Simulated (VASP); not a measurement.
# Nb (P6_3/mmc) in VASP: single point with PBE

Aim: the single point of Nb with PBE.

Program: VASP 6.6.1. These are calculated values, not measurements. Logs are shortened: lines on timing, memory, paths and dates and some standing lists are left out, and cuts for length are marked.

## 1. The cell of the first run

Symmetry: P6_3/mmc, No. 194, hexagonal system. Conventional cell: a = 2.565 Å, b = 2.565 Å, c = 4.583 Å, α = 90.00°, β = 90.00°, γ = 120.00°. Within 3.4 Å of Nb (site symmetry -6m2) lie 12 Nb at 2.56 to 2.73 Å.

This isn't the form of Nb at room conditions, which is bcc.

## 2. Single point, PBE

Input file INCAR:

```
PREC     = Accurate       # precision mode
ENCUT    = 500            # plane-wave cutoff, eV
EDIFF    = 1E-6           # SCF threshold, eV
ISMEAR   = -1             # smearing method
SIGMA    = 0.1            # smearing width, eV
LREAL    = F              # projectors in reciprocal space
LASPH    = T              # aspherical terms in the spheres
NELM     = 120            # most SCF steps
ALGO     = Normal         # electronic algorithm
ISIF     = 2              # what is computed and relaxed
LWAVE    = F              # write WAVECAR
LCHARG   = F              # write CHGCAR
GGA      = PE             # functional
NBANDS   = 20             # bands
GGA_COMPAT= F
```

Input file KPOINTS:

```
regular mesh
0
Gamma
  17 17 9
```

Input file POSCAR:

```
Nb
1.0
    2.5645773546      0.0000000000      0.0000000000
   -1.2822886773      2.2209891390      0.0000000000
    0.0000000000      0.0000000000      4.5827886092
Nb
2
Direct
    0.3333333333      0.6666666667      0.2500000000
    0.6666666667      0.3333333333      0.7500000000
```

Potentials or basis: VASP PAW PBE potentials, release 64 (Nb_sv).

Started as:

```bash
$ cat potpaw_PBE.64/Nb_sv/POTCAR > POTCAR
$ mpirun -np 1 vasp_std > vasp.out
```

OUTCAR:

```text
PREC = Accurate
   ENCUT = 500
   EDIFF = 1E-6
   ISMEAR = -1
   LREAL = F
   LASPH = T
   NELM = 120
   ISIF = 2
   GGA = PE

 ion  position               nearest neighbor table
   1  0.333  0.667  0.250-   2 2.73   2 2.73   2 2.73   2 2.73   2 2.73   2 2.73
   2  0.667  0.333  0.750-   1 2.73   1 2.73   1 2.73   1 2.73   1 2.73   1 2.73

  LATTYP: Found a hexagonal cell.
 ALAT       =     2.5645773546
 C/A-ratio  =     1.7869566699

  Lattice vectors:

 A1 = (   2.5645773546,   0.0000000000,   0.0000000000)
 A2 = (  -1.2822886773,   2.2209891390,   0.0000000000)
 A3 = (   0.0000000000,   0.0000000000,   4.5827886092)

Analysis of symmetry for initial positions (statically):
=====================================================================
 Subroutine PRICEL returns:
 Original cell was already a primitive cell.

 Routine SETGRP: Setting up the symmetry group for a
 hexagonal supercell.

 Subroutine GETGRP returns: Found 24 space group operations
 (whereof 12 operations were pure point group operations)
 out of a pool of 24 trial point group operations.

The static configuration has the point symmetry D_3d.
 The point group associated with its full space group is D_6h.

Analysis of symmetry for dynamics (positions and initial velocities):
=====================================================================
 Subroutine PRICEL returns:
 Original cell was already a primitive cell.

 Routine SETGRP: Setting up the symmetry group for a
 hexagonal supercell.

 Subroutine GETGRP returns: Found 24 space group operations
 (whereof 12 operations were pure point group operations)
 out of a pool of 24 trial point group operations.

The dynamic configuration has the point symmetry D_3d.
 The point group associated with its full space group is D_6h.

 Subroutine INISYM returns: Found 24 space group operations
 (whereof 12 operations are pure point group operations),
 and found     1 'primitive' translations

----------------------------------------------------------------------------------------

                                     Primitive cell

  volume of cell :      26.1031

  direct lattice vectors                    reciprocal lattice vectors
     2.564577355  0.000000000  0.000000000     0.389927798  0.225124919  0.000000000
    -1.282288677  2.220989139  0.000000000     0.000000000  0.450249838  0.000000000
     0.000000000  0.000000000  4.582788609     0.000000000  0.000000000  0.218207752

[... 79 lines left out ...]
   LSORBIT =      F    spin-orbit coupling
   LASPH  =      T    aspherical Exc in radial PAW
   ENCUT  =  500.0 eV  36.75 Ry    6.06 a.u.   4.68  4.68  8.36*2*pi/ulx,y,z
   NELM   =    120;   NELMIN=  2; NELMDL= -5     # of ELM steps
   EDIFF  = 0.1E-05   stopping-criterion for ELM
   LREAL  =      F    real-space projection
   EDIFFG = 0.1E-04   stopping-criterion for IOM
   NSW    =      0    number of steps for IOM
   IBRION =     -1    ionic relax: 0-MD 1-quasi-New 2-CG
   NFREE  =      0    steps in history (QN), initial steepest desc. (CG)
   ISIF   =      2    stress and relaxation
   ISYM   =      2    0-nonsym 1-usesym 2-fastsym
   POTIM  = 0.5000    time-step for ionic-motion
   TEBEG  =    0.0;   TEEND  =   0.0 temperature during run
   PSTRESS=    0.0 pullay stress
   NELECT =      26.0000    total number of electrons
   NUPDOWN=      -1.0000    fix difference up-down
   EMIN   =  10.00;   EMAX   =-10.00  energy-range for DOS
   EFERMI =   0.00;   METHOD = LEGACY
   ISMEAR =    -1;   SIGMA  =   0.10  broadening in eV -4-tet -1-fermi 0-gaus
   EFERMI_NEDOS =   21; number of points for ismear=-14 and -15
   IALGO  =     38    algorithm
   IMIX   =      4    mixing-type and parameters
     AMIX     =   0.40;   BMIX     =  1.00
     AMIX_MAG =   1.60;   BMIX_MAG =  1.00
  volume/ion in A,a.u.               =      13.05        88.08
  Fermi-wavevector in a.u.,A,eV,Ry     =   1.634940  3.089589 36.368783  2.673030
  Thomas-Fermi vector in A             =   2.726496
   LORBIT       =      0    0 simple, 1 ext, 2 COOP (PROOUT), +10 PAW based schemes
   GGA     = PE    functional components
   LHFCALC =     F    Hartree Fock is set to
   AEXX    =    0.0000 exact exchange contribution
   IVDW    =     0    specifies the selected vdW correction
   LEPSILON=     F    determine dielectric tensor
   LRPA    =     F    only Hartree local field effects (RPA)
 non-spin polarized calculation
  energy-cutoff  :      500.00
  volume of cell :       26.10
 maximum number of plane-waves:       683
 NGX is ok and might be reduce to    20

 number of electron      25.9999998 magnetization

 Free energy of the ion-electron system (eV)
  ---------------------------------------------------
  ext. energy  EPLUGINS =         0.00000000
  ---------------------------------------------------
  free energy    TOTEN  =       -16.96101714 eV

  energy without entropy =      -16.90028608  energy(sigma->0) =      -16.93065161

 E-fermi :  16.8851     XC(G=0): -14.2508

 val. band max:       16.8756589325   @ k =   0.1176   0.0588   0.0000
 cond. band min:      16.8878862858   @ k =   0.2353   0.1765   0.1111
 fundamental gap:      0.0122273533
 Fermi energy:        16.8851432861

 k-point     1 :       0.0000    0.0000    0.0000
  band No.  band energies     occupation
      1     -38.0680      2.00000
      2     -37.5029      2.00000
      3     -15.4302      2.00000
      4     -12.4980      2.00000
      5     -12.2136      2.00000
      6     -12.2136      2.00000
[... 541 lines left out ...]
     19      23.0999      0.00000
     20      30.3763      0.00000

 [... further k-points ...]

------------------------ aborting loop because EDIFF is reached ----------------------------------------

  FORCE on cell =-STRESS in cart. coord.  units (eV):
  Direction    XX          YY          ZZ          XY          YZ          ZX
  --------------------------------------------------------------------------------------
  -------------------------------------------------------------------------------------
  Total       17.8912547     17.8912547     17.8352224      0.0000000      0.0000000      0.0000000
  in kB     1098.1440651   1098.1440651   1094.7048665      0.0000000      0.0000000      0.0000000
  external PRESSURE =    1096.9976656 kB  Pullay stress =       0.0000000 kB

 VOLUME and BASIS-vectors are now :
 -----------------------------------------------------------------------------
  energy-cutoff  :      500.00
  volume of cell :       26.10
      direct lattice vectors                 reciprocal lattice vectors
     2.564577355  0.000000000  0.000000000     0.389927798  0.225124919  0.000000000
    -1.282288677  2.220989139  0.000000000     0.000000000  0.450249838  0.000000000
     0.000000000  0.000000000  4.582788609     0.000000000  0.000000000  0.218207752

 POSITION                                       TOTAL-FORCE (eV/Angst)
 -----------------------------------------------------------------------------------
     -0.00000      1.48066      1.14570        -0.000000      0.000000      0.000000
      1.28229      0.74033      3.43709         0.000000     -0.000000      0.000000
 -----------------------------------------------------------------------------------
    total drift:                               -0.000000      0.000000     -0.000000

  FREE ENERGIE OF THE ION-ELECTRON SYSTEM (eV)
  ---------------------------------------------------
  free  energy   TOTEN  =       -16.9610171400 eV

  energy  without entropy=      -16.9002860778  energy(sigma->0) =      -16.93065161
```

OSZICAR:

```text
N       E                     dE             d eps       ncg     rms          rms(c)
DAV:   1     0.321569958576E+03    0.32157E+03   -0.14805E+04  6616   0.140E+03
DAV:   2     0.689290916364E+01   -0.31468E+03   -0.30686E+03  7024   0.560E+02
DAV:   3    -0.161496924076E+02   -0.23043E+02   -0.22138E+02 12452   0.113E+02
DAV:   4    -0.171708259662E+02   -0.10211E+01   -0.10136E+01  8988   0.209E+01
DAV:   5    -0.172176902308E+02   -0.46864E-01   -0.46829E-01 10588   0.408E+00    0.170E+01
DAV:   6    -0.169247363013E+02    0.29295E+00   -0.69863E-01 10848   0.917E+00    0.730E+00
DAV:   7    -0.169392268487E+02   -0.14491E-01   -0.41118E-01 12156   0.650E+00    0.151E+00
DAV:   8    -0.169601933646E+02   -0.20967E-01   -0.78723E-02  8280   0.289E+00    0.474E-01
DAV:   9    -0.169610104768E+02   -0.81711E-03   -0.95297E-03  9904   0.831E-01    0.165E-01
DAV:  10    -0.169610507028E+02   -0.40226E-04   -0.29856E-04  8620   0.195E-01    0.441E-02
DAV:  11    -0.169610180111E+02    0.32692E-04   -0.41142E-05  9792   0.734E-02    0.159E-02
DAV:  12    -0.169610171400E+02    0.87112E-06   -0.25462E-06  5872   0.230E-02
   1 F= -.16961017E+02 E0= -.16930652E+02  d E =-.607311E-01
```

Wall time 2 min (1 thread of Intel Xeon 8481C, shared host); peak memory 0.19 GiB.

What came out:

- Free energy: -16.9610 eV
- Pressure: 109.7 GPa
- Band gap on the k mesh: zero (bands 13 and 14 overlap by 3.30 eV)

Levels at points of the mesh, in eV from the Fermi level:
| k point | band 9 | band 10 | band 11 | band 12 | band 13 | band 14 | band 15 | band 16 | band 17 | band 18 |
| --- | --- | --- | --- | --- | --- | --- | --- | --- | --- | --- |
| (0.00, 0.00, 0.00) | -6.62 | -5.11 | -1.74 | -0.15 | -0.15 | 0.66 | 0.66 | 2.47 | 3.13 | 3.13 |

Caveat: the cell stands under pressure.
